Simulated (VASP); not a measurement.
B3As5:

```xyz
8
Lattice="3.1429 1.8146 4.9117 -3.1429 1.8146 4.9117 0.0000 -3.6292 4.9117" Properties=species:S:1:pos:R:3 pbc="T T T"
B     0.0000    0.0000    0.0000
B     0.0000    0.0000    6.0821
B     0.0000    0.0000    8.6531
As    0.0000    1.8146    4.9117
As   -1.5715   -0.9073    4.9117
As    1.5715   -0.9073    4.9117
As    0.0000    0.0000   12.8201
As    0.0000    0.0000    1.9150
```

The cell was generated, and may not be a known phase.

```yaml
Program: VASP 6.6.1
Task: relaxation of cell and atoms
Functional: PBE
Potentials_or_basis: VASP PAW PBE potentials, release 64 (B, As)
Cutoff: 500 eV
k_mesh: 3 × 3 × 3
Occupations: gaussian, width 0.2 eV
Spin: no spin polarisation
```

At the start: pressure -6.2 GPa; volume 21.01 Å³/atom.

Question: How do energy, volume and symmetry change on relaxing?

Answer: Over 18 steps the energy falls by 490.2 meV/atom and the volume is 16.96 Å³/atom (-19.3 %); space group R-3m (No. 166, to 0.1 Å) before and after.

The path:
| step | energy change (eV) | largest force (eV/Å) | pressure (GPa) | volume (Å³) |
| --- | --- | --- | --- | --- |
| 1 | 0.0000 | 0.5906 | -6.23 | 168.07 |
| 2 | -0.5629 | 2.2141 | -0.93 | 148.96 |
| 3 | -0.6045 | 2.8051 | 1.56 | 143.04 |
| 4 | -0.9677 | 2.1155 | 2.61 | 136.41 |
| 5 | -1.4102 | 2.3464 | 11.49 | 117.77 |
| 6 | -1.7561 | 1.7239 | 11.28 | 116.95 |
| 7 | -1.9469 | 2.5701 | 15.09 | 114.49 |
| 8 | -2.0656 | 0.3211 | 12.27 | 115.70 |
| 9 | -2.0857 | 0.4143 | 12.78 | 115.41 |
| 10 | -2.4762 | 0.7171 | 8.33 | 119.66 |
| 11 | -3.1022 | 1.0544 | -1.66 | 132.96 |
| 12 | -3.1525 | 1.0809 | -4.22 | 137.96 |
| 13 | -3.6012 | 0.7718 | -4.48 | 139.58 |
| 14 | -3.8357 | 0.3573 | -3.59 | 140.85 |
| 15 | -3.6033 | 0.4884 | 0.43 | 142.76 |
| 16 | -3.8673 | 0.2236 | -2.84 | 141.38 |
| 17 | -3.9120 | 0.1317 | -1.19 | 137.90 |
| 18 | -3.9213 | 0.0668 | 0.04 | 135.66 |

Final structure:
```
B As
1.0
     3.20743    1.85181    3.80673
    -3.20743    1.85181    3.80673
     0.00000   -3.70362    3.80673
B As
3 5
Direct
  0.00000 0.00000 0.00000
  0.42721 0.42721 0.42721
  0.57279 0.57279 0.57279
  0.50000 0.50000 0.00000
  0.00000 0.50000 0.50000
  0.50000 0.00000 0.50000
  0.82947 0.82947 0.82947
  0.17053 0.17053 0.17053
```

Caveat: the k points lie up to 0.42 Å⁻¹ apart in the final cell, too coarse for converged energies and pressures of a metal; the volume moved by over 15 % at a fixed basis, so the end points are rough; the relaxation stopped at a loose force limit of 0.08 eV/Å, so its end isn't a converged minimum.

Run time: the PBE cell relaxation behind this (8 atoms in its input) needed 16 min of wall time on one MPI rank of Intel Xeon 8259CL. Command: `mpirun -np 1 vasp_std > vasp.out`. The host was shared with other jobs.
